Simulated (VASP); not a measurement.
# NiGe2O3 (P-6m2) in VASP: relaxation of cell and atoms with PBE

Aim: the relaxation of cell and atoms of NiGe2O3 with PBE.

Everything below comes from runs of VASP 6.6.1. Logs are shortened: lines on timing, memory, paths and dates and some standing lists are left out, and cuts for length are marked.

**1. The cell of the first run**

It takes space group P-6m2 (No. 187, hexagonal). Conventional cell: a = 3.666 Å, b = 3.666 Å, c = 7.202 Å, α = 90.00°, β = 90.00°, γ = 120.00°. Ni (site symmetry -6m2) has 3 O at 2.12 Å and 6 Ge at 2.77 Å within 2.8 Å. Within 3.7 Å of Ge (site symmetry 3m) lie 3 Ni at 2.77 Å and 9 O at 2.77 to 2.79 Å and 8 Ge at 3.57 to 3.67 Å. Within 2.8 Å of O (site symmetry -6m2) lie 3 O at 2.12 Å and 6 Ge at 2.79 Å. O (site symmetry -6m2) has 3 Ni at 2.12 Å and 6 Ge at 2.77 Å within 2.8 Å. O (site symmetry -6m2) has 3 O at 2.12 Å and 6 Ge at 2.79 Å within 2.8 Å.

The cell was generated, and may not be a known phase.

**2. Relaxation of cell and atoms, PBE, collinear spin, ferromagnetic start**

Contents of INCAR:

```
SYSTEM = NiGe2O3
PREC = Accurate
ENCUT = 600
EDIFF = 1E-7
ISMEAR = 0
SIGMA = 0.15
LREAL = .False.
LASPH = .True.
NELM = 200
ALGO = Normal
ISIF = 3
LWAVE = .False.
LCHARG = .False.
ISPIN = 2
MAGMOM = 2 0 0 0 0 0
LORBIT = 11
LMAXMIX = 4
GGA = PE
IBRION = 2
NSW = 36
EDIFFG = -0.08
GGA_COMPAT = .False.
NELMIN = 4
```

Contents of KPOINTS:

```
Automatic mesh
0
Gamma
  4 4 2
  0 0 0
```

Contents of POSCAR:

```
NiGe2O3
1.0
    3.6664756600      0.0000000000      0.0000000000
   -1.8332378300      3.1752610600      0.0000000000
    0.0000000000      0.0000000000      7.2020964100
Ni Ge O
1 2 3
Direct
    0.6666666700      0.3333333300      0.0000000000
    0.3333333300      0.6666666700      0.2478150000
    0.3333333300      0.6666666700      0.7521850000
    0.6666666700      0.3333333300      0.5000000000
    0.0000000000      0.0000000000      0.0000000000
    0.0000000000      0.0000000000      0.5000000000
```

Potentials or basis: VASP PAW PBE potentials, release 64 (Ni, Ge_d, O).

Launch:

```
$ cat potpaw_PBE.64/Ni/POTCAR potpaw_PBE.64/Ge_d/POTCAR potpaw_PBE.64/O/POTCAR > POTCAR
$ mpirun -np 1 vasp_std > vasp.out
```

OUTCAR:

```text
SYSTEM = NiGe2O3
   PREC = Accurate
   ENCUT = 600
   EDIFF = 1E-7
   ISMEAR = 0
   LREAL = .False.
   LASPH = .True.
   NELM = 200
   ISIF = 3
   ISPIN = 2
   LORBIT = 11
   GGA = PE
   IBRION = 2
   NSW = 36
   EDIFFG = -0.08
   NELMIN = 4

 ion  position               nearest neighbor table
   1  0.667  0.333  0.000-   5 2.12   5 2.12   5 2.12   3 2.77   2 2.77   3 2.77   2 2.77   2 2.77
                             3 2.77
   2  0.333  0.667  0.248-   1 2.77   1 2.77   1 2.77
   3  0.333  0.667  0.752-   1 2.77   1 2.77   1 2.77
   4  0.667  0.333  0.500-
   5  0.000  0.000  0.000-   1 2.12   1 2.12   1 2.12
   6  0.000  0.000  0.500-

  LATTYP: Found a hexagonal cell.
 ALAT       =     3.6664756600
 C/A-ratio  =     1.9643104381

  Lattice vectors:

 A1 = (   3.6664756600,   0.0000000000,   0.0000000000)
 A2 = (  -1.8332378300,   3.1752610600,   0.0000000000)
 A3 = (   0.0000000000,   0.0000000000,   7.2020964100)

Analysis of symmetry for initial positions (statically):
=====================================================================
 Subroutine PRICEL returns:
 Original cell was already a primitive cell.

 Routine SETGRP: Setting up the symmetry group for a
 hexagonal supercell.

 Subroutine GETGRP returns: Found 12 space group operations
 (whereof 12 operations were pure point group operations)
 out of a pool of 24 trial point group operations.

The static configuration has the point symmetry D_3h.

Analysis of symmetry for dynamics (positions and initial velocities):
=====================================================================
 Subroutine PRICEL returns:
 Original cell was already a primitive cell.

 Routine SETGRP: Setting up the symmetry group for a
 hexagonal supercell.

 Subroutine GETGRP returns: Found 12 space group operations
 (whereof 12 operations were pure point group operations)
 out of a pool of 24 trial point group operations.

The dynamic configuration has the point symmetry D_3h.

Analysis of structural, dynamic, and magnetic symmetry:
=====================================================================
 Subroutine PRICEL returns:
 Original cell was already a primitive cell.

 Routine SETGRP: Setting up the symmetry group for a
 hexagonal supercell.

 Subroutine GETGRP returns: Found 12 space group operations
 (whereof 12 operations were pure point group operations)
 out of a pool of 24 trial point group operations.

The overall configuration has the point symmetry D_3h.

 Subroutine INISYM returns: Found 12 space group operations
 (whereof 12 operations are pure point group operations),
 and found     1 'primitive' translations

----------------------------------------------------------------------------------------

                                     Primitive cell

  volume of cell :      83.8469

  direct lattice vectors                    reciprocal lattice vectors
     3.666475660  0.000000000  0.000000000     0.272741481  0.157467367  0.000000000
    -1.833237830  3.175261060  0.000000000     0.000000000  0.314934735  0.000000000
     0.000000000  0.000000000  7.202096410     0.000000000  0.000000000  0.138848461

  length of vectors
     3.666475660  3.666475657  7.202096410     0.314934735  0.314934735  0.138848461

  position of ions in fractional coordinates (direct lattice)
     0.666666670  0.333333330  0.000000000
     0.333333330  0.666666670  0.247815000
     0.333333330  0.666666670  0.752185000
     0.666666670  0.333333330  0.500000000
     0.000000000  0.000000000  0.000000000
     0.000000000  0.000000000  0.500000000

  ion indices of the primitive-cell ions
   primitive index   ion index
                 1           1
                 2           2
                 3           3
                 4           4
                 5           5
                 6           6

[... 27 lines left out ...]
            Coordinates               Weight
  0.000000  0.000000  0.000000      1.000000
  0.250000  0.000000  0.000000      6.000000
  0.500000  0.000000  0.000000      3.000000
  0.250000  0.250000  0.000000      6.000000
  0.000000  0.000000  0.500000      1.000000
  0.250000  0.000000  0.500000      6.000000
  0.500000  0.000000  0.500000      3.000000
  0.250000  0.250000  0.500000      6.000000
   k-points           NKPTS =      8   k-points in BZ     NKDIM =      8   number of bands    NBANDS=     34
   number of dos      NEDOS =    301   number of ions     NIONS =      6
   total plane-waves  NPLWV =  54000
   dimension x,y,z NGX =    30 NGY =   30 NGZ =   60
   dimension x,y,z NGXF=    60 NGYF=   60 NGZF=  120
   ions per type =               1   2   3
   NGX,Y,Z   is equivalent  to a cutoff of  13.60, 13.60, 13.85 a.u.
   NGXF,Y,Z  is equivalent  to a cutoff of  27.21, 27.21, 27.70 a.u.
 SYSTEM =  NiGe2O3
   PREC   = accura    normal or accurate (medium, high low for compatibility)
   ISTART =      0    job   : 0-new  1-cont  2-samecut
   ICHARG =      2    charge: 1-file 2-atom 10-const
   ISPIN  =      2    spin polarized calculation?
   LNONCOLLINEAR =      F non collinear calculations
   LSORBIT =      F    spin-orbit coupling
   LASPH  =      T    aspherical Exc in radial PAW
   ENCUT  =  600.0 eV  44.10 Ry    6.64 a.u.   7.32  7.32 14.38*2*pi/ulx,y,z
   NELM   =    200;   NELMIN=  4; NELMDL= -5     # of ELM steps
   EDIFF  = 0.1E-06   stopping-criterion for ELM
   LREAL  =      F    real-space projection
   EDIFFG = -.8E-01   stopping-criterion for IOM
   NSW    =     36    number of steps for IOM
   IBRION =      2    ionic relax: 0-MD 1-quasi-New 2-CG
   NFREE  =      1    steps in history (QN), initial steepest desc. (CG)
   ISIF   =      3    stress and relaxation
   ISYM   =      2    0-nonsym 1-usesym 2-fastsym
   POTIM  = 0.5000    time-step for ionic-motion
   TEBEG  =    0.0;   TEEND  =   0.0 temperature during run
   PSTRESS=    0.0 pullay stress
   NELECT =      56.0000    total number of electrons
   NUPDOWN=      -1.0000    fix difference up-down
   EMIN   =  10.00;   EMAX   =-10.00  energy-range for DOS
   EFERMI =   0.00;   METHOD = LEGACY
   ISMEAR =     0;   SIGMA  =   0.15  broadening in eV -4-tet -1-fermi 0-gaus
   EFERMI_NEDOS =   21; number of points for ismear=-14 and -15
   IALGO  =     38    algorithm
   IMIX   =      4    mixing-type and parameters
     AMIX     =   0.40;   BMIX     =  1.00
     AMIX_MAG =   1.60;   BMIX_MAG =  1.00
  volume/ion in A,a.u.               =      13.97        94.30
  Fermi-wavevector in a.u.,A,eV,Ry     =   1.431007  2.704211 27.861755  2.047781
  Thomas-Fermi vector in A             =   2.550790
   LORBIT       =     11    0 simple, 1 ext, 2 COOP (PROOUT), +10 PAW based schemes
   GGA     = PE    functional components
   LHFCALC =     F    Hartree Fock is set to
   AEXX    =    0.0000 exact exchange contribution
   IVDW    =     0    specifies the selected vdW correction
   LEPSILON=     F    determine dielectric tensor
   LRPA    =     F    only Hartree local field effects (RPA)
 conjugate gradient relaxation of ions
 spin polarized calculation
 Gauss-broadening in eV      SIGMA  =   0.15
  energy-cutoff  :      600.00
  volume of cell :       83.85
 maximum number of plane-waves:      2836
 NGX is ok and might be reduce to    30

--------------------------------------- Ionic step        1  -------------------------------------------

 number of electron      55.9999984 magnetization       0.0386824

 number of electron      55.9999984 magnetization      -0.0000575

 Free energy of the ion-electron system (eV)
  ---------------------------------------------------
  ext. energy  EPLUGINS =         0.00000000
  ---------------------------------------------------
  free energy    TOTEN  =       -27.72889799 eV

  energy without entropy =      -27.71630478  energy(sigma->0) =      -27.72260138

------------------------ aborting loop because EDIFF is reached ----------------------------------------

  FORCE on cell =-STRESS in cart. coord.  units (eV):
  Direction    XX          YY          ZZ          XY          YZ          ZX
  --------------------------------------------------------------------------------------
  -------------------------------------------------------------------------------------
  Total       -5.7140013     -5.7140012     -8.7701570      0.0000000      0.0000000      0.0000000
  in kB     -109.1851914   -109.1851912   -167.5833155      0.0000000      0.0000000      0.0000000
  external PRESSURE =    -128.6512327 kB  Pullay stress =       0.0000000 kB
[... 103 lines left out ...]
  FREE ENERGIE OF THE ION-ELECTRON SYSTEM (eV)
  ---------------------------------------------------
  free  energy   TOTEN  =       -28.4175905453 eV

  energy  without entropy=      -28.4010834090  energy(sigma->0) =      -28.40933698

[... ionic steps 4 to 12 ...]

--------------------------------------- Ionic step       13  -------------------------------------------

 number of electron      56.0000016 magnetization       0.0004404

 number of electron      56.0000016 magnetization      -0.0000567
[... 77 lines left out ...]
--------------------------------------- Ionic step       15  -------------------------------------------

 number of electron      56.0000021 magnetization      -0.0020693

 Free energy of the ion-electron system (eV)
  ---------------------------------------------------
  ext. energy  EPLUGINS =         0.00000000
  ---------------------------------------------------
  free energy    TOTEN  =       -28.86333947 eV

  energy without entropy =      -28.82807975  energy(sigma->0) =      -28.84570961

 E-fermi :   5.7624     XC(G=0): -11.6117

 val. band max:        5.6855945082   @ k =   0.5000   0.0000   0.5000
 cond. band min:       5.8240978933   @ k =   0.2500   0.0000   0.5000
 fundamental gap:      0.1385033851
 Fermi energy:         5.7624122290

 spin component 1

 k-point     1 :       0.0000    0.0000    0.0000
  band No.  band energies     occupation
      1     -19.0268      1.00000
      2     -18.9801      1.00000
      3     -18.9801      1.00000
      4     -18.9756      1.00000
      5     -18.9756      1.00000
      6     -18.9724      1.00000
[... 285 lines left out ...]
     33       9.4195      0.00000
     34       9.6340      0.00000
 Fermi energy:         5.7624122290

 spin component 2

 k-point     1 :       0.0000    0.0000    0.0000
  band No.  band energies     occupation
      1     -19.0268      1.00000
      2     -18.9801      1.00000
      3     -18.9801      1.00000
      4     -18.9756      1.00000
      5     -18.9756      1.00000
      6     -18.9724      1.00000
[... 318 lines left out ...]
  FREE ENERGIE OF THE ION-ELECTRON SYSTEM (eV)
  ---------------------------------------------------
  free  energy   TOTEN  =       -28.8633394739 eV

  energy  without entropy=      -28.8280797464  energy(sigma->0) =      -28.84570961

 reached required accuracy - stopping structural energy minimisation

 total charge

# of ion       s       p       d       tot
------------------------------------------
    1        0.373   0.328   8.357   9.058
    2        1.369   0.600  10.038  12.006
    3        1.369   0.600  10.038  12.006
    4        1.635   3.181   0.000   4.815
    5        1.580   3.280   0.000   4.860
    6        1.632   3.186   0.000   4.818
--------------------------------------------------
tot          7.958  11.174  28.432  47.564

 magnetization (x)

# of ion       s       p       d       tot
------------------------------------------
    1        0.000  -0.000  -0.002  -0.002
    2       -0.000   0.000   0.000   0.000
    3       -0.000   0.000   0.000   0.000
    4        0.000  -0.000   0.000  -0.000
    5       -0.000  -0.000   0.000  -0.000
    6        0.000   0.000   0.000   0.000
--------------------------------------------------
tot         -0.000  -0.000  -0.002  -0.003
```

It took 16 min on 1 thread of Oxide Virtual Turin-like, shared host; peak memory 0.26 GiB.

What came out:

| Quantity | Value |
| --- | --- |
| Free energy | -28.8633 eV |
| Relaxed volume | 12.14 Å³/atom |
| Relaxed cell | a = 3.548 Å, b = 3.548 Å, c = 6.683 Å, α = 90.00°, β = 90.00°, γ = 120.00° |
| Space group after relaxing (to 0.1 Å) | P-6m2 (No. 187) |
| Energy gained by relaxing | 189.1 meV/atom |
| Ionic steps | 15 |
| Pressure after relaxing | 0.0 GPa |
| Largest force after relaxing | 0.015 eV/Å |
| Band gap on the k mesh | zero (filled and empty bands overlap) |
| Net moment | 0.00 μB per cell |
| Valence electrons inside the program's atomic spheres | Ni 9.06; Ge 12.01; O 4.82, 4.86 (each value once) |

Forces in eV/Å, atoms in the order of the input:
```
Ni   0.000  0.000  0.000
Ge   0.000  0.000  0.015
Ge   0.000  0.000 -0.015
O    0.000  0.000  0.000
O    0.000  0.000  0.000
O    0.000  0.000  0.000
```

The path:
```csv
step,energy change (eV),largest force (eV/Å),pressure (GPa),volume (Å³)
1,0.0000,0.9628,-12.87,83.85
2,-0.6886,0.9759,1.97,70.94
3,-0.6887,0.9761,2.23,70.79
4,-0.8668,0.8812,1.55,70.45
5,-0.9801,0.1058,1.15,69.41
6,-1.0002,0.6724,0.65,69.90
7,-1.0127,0.4790,0.64,69.74
8,-1.0130,0.4151,0.66,69.69
9,-1.0526,0.1755,0.57,70.29
10,-1.0787,0.4622,0.83,71.48
11,-1.1027,0.4150,0.44,72.11
12,-1.1246,0.3430,-0.38,73.61
13,-1.1247,0.3473,-0.31,73.51
14,-1.1322,0.1676,-0.17,73.20
15,-1.1344,0.0153,0.04,72.86
```

Final structure:
```yaml
crystal:
  lattice:
    - [3.54823, 0.00000, 0.00000]
    - [-1.77412, 3.07286, 0.00000]
    - [0.00000, 0.00000, 6.68278]
  atoms:
    - { symbol: Ni, position: [0.66667, 0.33333, 0.00000] }
    - { symbol: Ge, position: [0.33333, 0.66667, 0.29630] }
    - { symbol: Ge, position: [0.33333, 0.66667, 0.70370] }
    - { symbol: O, position: [0.66667, 0.33333, 0.50000] }
    - { symbol: O, position: [0.00000, 0.00000, 0.00000] }
    - { symbol: O, position: [0.00000, 0.00000, 0.50000] }
```

Levels at points of the mesh, in eV from the Fermi level:
Spin up:
```tsv
k point	band 26	band 27	band 28	band 29	band 30	band 31
(0.00, 0.00, 0.00)	-1.00	-0.64	-0.42	0.80	0.80	4.97
(0.50, 0.00, 0.00)	-0.59	-0.58	-0.09	0.59	1.40	2.69
(0.00, 0.00, 0.50)	-0.94	-0.67	0.79	0.79	1.31	3.30
(0.50, 0.00, 0.50)	-0.82	-0.63	-0.08	0.59	1.30	2.56
```
Spin down:
```
           k point  band 26  band 27  band 28  band 29  band 30  band 31
(0.00, 0.00, 0.00)    -1.00    -0.64    -0.42     0.80     0.80     4.97
(0.50, 0.00, 0.00)    -0.60    -0.58    -0.09     0.59     1.40     2.69
(0.00, 0.00, 0.50)    -0.94    -0.68     0.79     0.79     1.31     3.30
(0.50, 0.00, 0.50)    -0.82    -0.63    -0.08     0.59     1.30     2.56
```

Caveat: the k points lie up to 0.51 Å⁻¹ apart in the final cell, too coarse for converged energies and pressures of a metal; the moments typed at the start vanished in this run; semilocal functionals often make such compounds metallic where correlation or magnetic order opens a gap, which also shifts bond lengths. With open d or f shells a metallic result of PBE can be an artefact of self-interaction; +U or a hybrid may open a gap.

The gap in the log of VASP goes by the Fermi energy; the results here count the filled bands.